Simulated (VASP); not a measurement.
# ZnS (P6_3mc) in VASP: single point with PBEsol

Aim: the single point of ZnS with PBEsol.

Program: VASP 6.6.1. These are calculated values, not measurements. Logs are shortened: lines on timing, memory, paths and dates and some standing lists are left out, and cuts for length are marked.

## 1. The cell of the first run

It takes space group P6_3mc (No. 186, hexagonal). The conventional cell has a = 3.846 Å, b = 3.846 Å, c = 6.304 Å, α = 90.00°, β = 90.00°, γ = 120.00°. Zn (site symmetry 3m) has 4 S at 2.36 Å within 3.1 Å. Within 3.1 Å of S (site symmetry 3m) lie 4 Zn at 2.36 Å.

## 2. Single point, PBEsol

Input file POSCAR:

```
ZnS
1.0
    3.8457352458      0.0000000000      0.0000000000
   -1.9228676229      3.3305044191      0.0000000000
    0.0000000000      0.0000000000      6.3042469113
Zn S
2 2
Direct
    0.3333333333      0.6666666667      0.0052037217
    0.6666666667      0.3333333333      0.5052037217
    0.3333333333      0.6666666667      0.3797962683
    0.6666666667      0.3333333333      0.8797962683
```

Input file INCAR.step1:

```
SYSTEM = ZnS
ALGO = Normal
EDIFF = 1E-7
ENCUT = 520
GGA = PS
ISIF = 2
ISMEAR = 0
LASPH = .TRUE.
LCHARG = .TRUE.
LREAL = .FALSE.
LWAVE = .FALSE.
NBANDS = 26
NELM = 100
PREC = Accurate
SIGMA = 0.02
```

Input file KPOINTS.step1:

```
k-points
0
G
  12 12 6
  0 0 0
```

Input file INCAR.step2:

```
SYSTEM = ZnS
ALGO = Normal
EDIFF = 1E-7
ENCUT = 520
GGA = PS
ICHARG = 11
ISIF = 2
ISMEAR = -5
LASPH = .TRUE.
LCHARG = .FALSE.
LORBIT = 11
LREAL = .FALSE.
LWAVE = .FALSE.
NBANDS = 26
NEDOS = 2001
NELM = 100
PREC = Accurate
SIGMA = 0.02
```

Input file KPOINTS.step2:

```
k-points
0
G
  18 18 9
  0 0 0
```

Potentials or basis: VASP PAW PBE potentials, release 64 (Zn, S).

The run is started by

```sh
> cat potpaw_PBE.64/Zn/POTCAR potpaw_PBE.64/S/POTCAR > POTCAR
> cp INCAR.step1 INCAR
> cp KPOINTS.step1 KPOINTS
> mpirun -np 1 vasp_std > vasp.out
> cp INCAR.step2 INCAR
> cp KPOINTS.step2 KPOINTS
> mpirun -np 1 vasp_std > vasp.out
```

OUTCAR:

```text
SYSTEM = ZnS
   EDIFF = 1E-7
   ENCUT = 520
   GGA = PS
   ICHARG = 11
   ISIF = 2
   ISMEAR = -5
   LASPH = .TRUE.
   LORBIT = 11
   LREAL = .FALSE.
   NELM = 100
   PREC = Accurate

 ion  position               nearest neighbor table
   1  0.333  0.667  0.005-   4 2.36   4 2.36   4 2.36   3 2.36
   2  0.667  0.333  0.505-   3 2.36   3 2.36   3 2.36   4 2.36
   3  0.333  0.667  0.380-   2 2.36   2 2.36   2 2.36   1 2.36
   4  0.667  0.333  0.880-   1 2.36   1 2.36   1 2.36   2 2.36

  LATTYP: Found a hexagonal cell.
 ALAT       =     3.8457352458
 C/A-ratio  =     1.6392826101

  Lattice vectors:

 A1 = (   3.8457352458,   0.0000000000,   0.0000000000)
 A2 = (  -1.9228676229,   3.3305044191,   0.0000000000)
 A3 = (   0.0000000000,   0.0000000000,   6.3042469113)

Analysis of symmetry for initial positions (statically):
=====================================================================
 Subroutine PRICEL returns:
 Original cell was already a primitive cell.

 Routine SETGRP: Setting up the symmetry group for a
 hexagonal supercell.

 Subroutine GETGRP returns: Found 12 space group operations
 (whereof  6 operations were pure point group operations)
 out of a pool of 24 trial point group operations.

The static configuration has the point symmetry C_3v.
 The point group associated with its full space group is C_6v.

Analysis of symmetry for dynamics (positions and initial velocities):
=====================================================================
 Subroutine PRICEL returns:
 Original cell was already a primitive cell.

 Routine SETGRP: Setting up the symmetry group for a
 hexagonal supercell.

 Subroutine GETGRP returns: Found 12 space group operations
 (whereof  6 operations were pure point group operations)
 out of a pool of 24 trial point group operations.

The dynamic configuration has the point symmetry C_3v.
 The point group associated with its full space group is C_6v.

 Subroutine INISYM returns: Found 12 space group operations
 (whereof  6 operations are pure point group operations),
 and found     1 'primitive' translations

----------------------------------------------------------------------------------------

                                     Primitive cell

  volume of cell :      80.7463

  direct lattice vectors                    reciprocal lattice vectors
     3.845735246  0.000000000  0.000000000     0.260028300  0.150127409  0.000000000
    -1.922867623  3.330504419  0.000000000     0.000000000  0.300254819  0.000000000
     0.000000000  0.000000000  6.304246911     0.000000000  0.000000000  0.158623229

  length of vectors
     3.845735246  3.845735246  6.304246911     0.300254819  0.300254819  0.158623229

  position of ions in fractional coordinates (direct lattice)
     0.333333333  0.666666667  0.005203722
     0.666666667  0.333333333  0.505203722
     0.333333333  0.666666667  0.379796268
     0.666666667  0.333333333  0.879796268

  ion indices of the primitive-cell ions
   primitive index   ion index
                 1           1
                 2           2
                 3           3
                 4           4

----------------------------------------------------------------------------------------

 KPOINTS: k-points

Automatic generation of k-mesh.
 Grid dimensions read from file:
 generate k-points for:   18   18    9

 Generating k-lattice:

  Cartesian coordinates                     Fractional coordinates (reciprocal lattice)
     0.014446017  0.008340412  0.000000000     0.055555556  0.000000000  0.000000000
     0.000000000  0.016680823  0.000000000     0.000000000  0.055555556  0.000000000
     0.000000000  0.000000000  0.017624803     0.000000000  0.000000000  0.111111111

  Length of vectors
     0.016680823  0.016680823  0.017624803

  Shift w.r.t. Gamma in fractional coordinates (k-lattice)
     0.000000000  0.000000000  0.000000000

 TETIRR: Found   2805 inequivalent tetrahedra from    17496

 Subroutine IBZKPT returns following result:
 ===========================================

 Found    185 irreducible k-points:

 Following reciprocal coordinates:
            Coordinates               Weight
  0.000000  0.000000  0.000000      1.000000
  0.055556 -0.000000  0.000000      6.000000
  0.111111 -0.000000  0.000000      6.000000
  0.166667  0.000000  0.000000      6.000000
  0.222222  0.000000  0.000000      6.000000
  0.277778  0.000000  0.000000      6.000000
[... 16 lines left out ...]
  0.333333  0.111111  0.000000     12.000000
  0.388889  0.111111  0.000000     12.000000
 [... further k-points ...]
   k-points           NKPTS =    185   k-points in BZ     NKDIM =    185   number of bands    NBANDS=     26
   number of dos      NEDOS =   2001   number of ions     NIONS =      4
   total plane-waves  NPLWV =  43200
   dimension x,y,z NGX =    30 NGY =   30 NGZ =   48
   dimension x,y,z NGXF=    60 NGYF=   60 NGZF=   96
   ions per type =               2   2
   NGX,Y,Z   is equivalent  to a cutoff of  12.97, 12.97, 12.66 a.u.
   NGXF,Y,Z  is equivalent  to a cutoff of  25.94, 25.94, 25.32 a.u.
 SYSTEM =  ZnS
   PREC   = accura    normal or accurate (medium, high low for compatibility)
   ISTART =      0    job   : 0-new  1-cont  2-samecut
   ICHARG =     11    charge: 1-file 2-atom 10-const
   ISPIN  =      1    spin polarized calculation?
   LNONCOLLINEAR =      F non collinear calculations
   LSORBIT =      F    spin-orbit coupling
   LASPH  =      T    aspherical Exc in radial PAW
   ENCUT  =  520.0 eV  38.22 Ry    6.18 a.u.   7.15  7.15 11.72*2*pi/ulx,y,z
   NELM   =    100;   NELMIN=  2; NELMDL=  0     # of ELM steps
   EDIFF  = 0.1E-06   stopping-criterion for ELM
   LREAL  =      F    real-space projection
   EDIFFG = 0.1E-05   stopping-criterion for IOM
   NSW    =      0    number of steps for IOM
   IBRION =     -1    ionic relax: 0-MD 1-quasi-New 2-CG
   NFREE  =      0    steps in history (QN), initial steepest desc. (CG)
   ISIF   =      2    stress and relaxation
   ISYM   =      2    0-nonsym 1-usesym 2-fastsym
   POTIM  = 0.5000    time-step for ionic-motion
   TEBEG  =    0.0;   TEEND  =   0.0 temperature during run
   PSTRESS=    0.0 pullay stress
   NELECT =      36.0000    total number of electrons
   NUPDOWN=      -1.0000    fix difference up-down
   EMIN   =  10.00;   EMAX   =-10.00  energy-range for DOS
   EFERMI =   0.00;   METHOD = LEGACY
   ISMEAR =    -5;   SIGMA  =   0.02  broadening in eV -4-tet -1-fermi 0-gaus
   EFERMI_NEDOS =   21; number of points for ismear=-14 and -15
   IALGO  =     38    algorithm
   IMIX   =      4    mixing-type and parameters
     AMIX     =   0.40;   BMIX     =  1.00
     AMIX_MAG =   1.60;   BMIX_MAG =  1.00
  volume/ion in A,a.u.               =      20.19       136.23
  Fermi-wavevector in a.u.,A,eV,Ry     =   1.250647  2.363380 21.281121  1.564118
  Thomas-Fermi vector in A             =   2.384632
   LORBIT       =     11    0 simple, 1 ext, 2 COOP (PROOUT), +10 PAW based schemes
   GGA     = PS    functional components
   LHFCALC =     F    Hartree Fock is set to
   AEXX    =    0.0000 exact exchange contribution
   IVDW    =     0    specifies the selected vdW correction
   LEPSILON=     F    determine dielectric tensor
   LRPA    =     F    only Hartree local field effects (RPA)
 non-spin polarized calculation
 Fermi weights with tetrahedron method with Bloechl corrections
  energy-cutoff  :      520.00
  volume of cell :       80.75
 maximum number of plane-waves:      2205
 NGX is ok and might be reduce to    30

 number of electron      36.0000011 magnetization

 Free energy of the ion-electron system (eV)
  ---------------------------------------------------
  ext. energy  EPLUGINS =         0.00000000
  ---------------------------------------------------
  free energy    TOTEN  =       -15.12963733 eV

  energy without entropy =      -15.12963733  energy(sigma->0) =      -15.12963733

 E-fermi :   1.8215     XC(G=0):  -9.7345

 val. band max:        1.8190806445   @ k =   0.0000   0.0000   0.0000
 cond. band min:       3.7673243420   @ k =   0.0000   0.0000   0.0000
 fundamental gap:      1.9482436975
 Fermi energy:         1.8215005816

 k-point     1 :       0.0000    0.0000    0.0000
  band No.  band energies     occupation
      1     -11.2013      2.00000
      2     -10.2939      2.00000
      3      -4.4670      2.00000
      4      -4.4548      2.00000
      5      -4.4547      2.00000
      6      -4.3769      2.00000
[... 18 lines left out ...]
     25       9.4195      0.00000
     26      10.7886      0.00000

 k-point     2 :       0.0556   -0.0000    0.0000
  band No.  band energies     occupation
      1     -11.1808      2.00000
      2     -10.2822      2.00000
      3      -4.4647      2.00000
      4      -4.4543      2.00000
      5      -4.4506      2.00000
      6      -4.3750      2.00000
[... 18 lines left out ...]
     25       9.5133      0.00000
     26      10.6711      0.00000

 k-point     3 :       0.1111   -0.0000    0.0000
  band No.  band energies     occupation
      1     -11.1204      2.00000
      2     -10.2489      2.00000
      3      -4.4641      2.00000
      4      -4.4468      2.00000
      5      -4.4390      2.00000
      6      -4.3681      2.00000
[... 572 lines left out ...]
 k-point    23 :       0.3333    0.1111    0.0000
  band No.  band energies     occupation
      1     -10.4196      2.00000
      2      -9.9919      2.00000
      3      -4.4290      2.00000
      4      -4.3614      2.00000
      5      -4.3043      2.00000
      6      -4.2057      2.00000
[... 18 lines left out ...]
     25      10.6427      0.00000
     26      11.2914      0.00000

 k-point    24 :       0.3889    0.1111    0.0000
  band No.  band energies     occupation
      1     -10.3138      2.00000
      2      -9.9890      2.00000
      3      -4.4291      2.00000
      4      -4.3543      2.00000
      5      -4.2510      2.00000
      6      -4.1816      2.00000
[... 18 lines left out ...]
     25      10.6723      0.00000
     26      12.0211      0.00000

 [... further k-points ...]

------------------------ aborting loop because EDIFF is reached ----------------------------------------

  FORCE on cell =-STRESS in cart. coord.  units (eV):
  Direction    XX          YY          ZZ          XY          YZ          ZX
  --------------------------------------------------------------------------------------
  -------------------------------------------------------------------------------------
  Total       -1.6698936     -1.6698936     -1.6684975      0.0000000      0.0000000      0.0000000
  in kB      -33.1342205    -33.1342205    -33.1065194      0.0000000      0.0000000      0.0000000
  external PRESSURE =     -33.1249868 kB  Pullay stress =       0.0000000 kB

 VOLUME and BASIS-vectors are now :
 -----------------------------------------------------------------------------
  energy-cutoff  :      520.00
  volume of cell :       80.75
      direct lattice vectors                 reciprocal lattice vectors
     3.845735246  0.000000000  0.000000000     0.260028300  0.150127409  0.000000000
    -1.922867623  3.330504419  0.000000000     0.000000000  0.300254819  0.000000000
     0.000000000  0.000000000  6.304246911     0.000000000  0.000000000  0.158623229

 POSITION                                       TOTAL-FORCE (eV/Angst)
 -----------------------------------------------------------------------------------
     -0.00000      2.22034      0.03281         0.000000     -0.000000     -0.002920
      1.92287      1.11017      3.18493        -0.000000      0.000000     -0.002920
     -0.00000      2.22034      2.39433         0.000000      0.000000      0.002920
      1.92287      1.11017      5.54645         0.000000      0.000000      0.002920
 -----------------------------------------------------------------------------------
    total drift:                               -0.000000     -0.000000     -0.000069

  FREE ENERGIE OF THE ION-ELECTRON SYSTEM (eV)
  ---------------------------------------------------
  free  energy   TOTEN  =       -15.1296373258 eV

  energy  without entropy=      -15.1296373258  energy(sigma->0) =      -15.12963733

 total charge

# of ion       s       p       d       tot
------------------------------------------
    1        0.518   0.462   9.796  10.776
    2        0.518   0.462   9.796  10.776
    3        1.310   2.399   0.000   3.709
    4        1.310   2.399   0.000   3.709
--------------------------------------------------
tot          3.655   5.722  19.592  28.970
```

Run time: 12 min. Hardware: 1 thread of Intel Xeon 8259CL, shared host; peak memory 0.42 GiB.

What came out:

```
Valence electrons inside the program's atomic spheres : Zn 10.78; S 3.71
```

Caveat: the PAW data sets were made with another functional, which shifts forces and pressure a little.
